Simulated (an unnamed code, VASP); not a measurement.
WSe2 in VASP and in the unnamed code

```
CELL_PARAMETERS angstrom
3.22721 0.00000 0.00000
-1.61361 2.79485 0.00000
0.00000 0.00000 24.05444
ATOMIC_POSITIONS crystal
W 0.66667 0.33333 0.52673
Se 0.33333 0.66667 0.59675
Se 0.33333 0.66667 0.45670
```

Alike in both runs: task single point; functional PBE; dispersion D3(BJ); k mesh 12 × 12 × 1; occupations gaussian, width 0.1 eV; no spin polarisation.

|  | VASP | unnamed code |
| --- | --- | --- |
| version | VASP 6.6.1 | unnamed code |
| potentials or method | VASP PAW PBE potentials, release 64 (W_sv, Se), cutoff 400 eV | scalar-relativistic, plane waves, PAW |
| valence electrons in the cell | 26 | 46 |

|  | VASP | unnamed code | unnamed code less VASP |
| --- | --- | --- | --- |
| gap on the k mesh at the Fermi level (eV) | 1.64 | 1.63 | -0.002 |
| least direct gap on the mesh (eV) | 1.87 | 1.88 | +0.004 |
| rms of the force components (eV/Å) | 0.218 | 0.193 | -0.0257 |

Atom by atom the forces differ by 0.026 eV/Å (rms over components). VASP's potentials hold 26 valence electrons a cell and the unnamed code's 46, so a difference there can come from the potentials and not from the codes.

Neither program's run includes spin-orbit coupling.

Run times:

- unnamed code: 12 s of wall time on 1 thread of an Arm Neoverse V2, started by `dft run input.yaml --threads 1 --pin off --max-ram 3072MiB --backend cpu --events-out ev --progress --plain --runs-dir out`.

Each run was timed once on a shared host, so it is rough. A run may also have computed things that aren't shown. The unnamed code was a development build. These times show the scale of the cost.
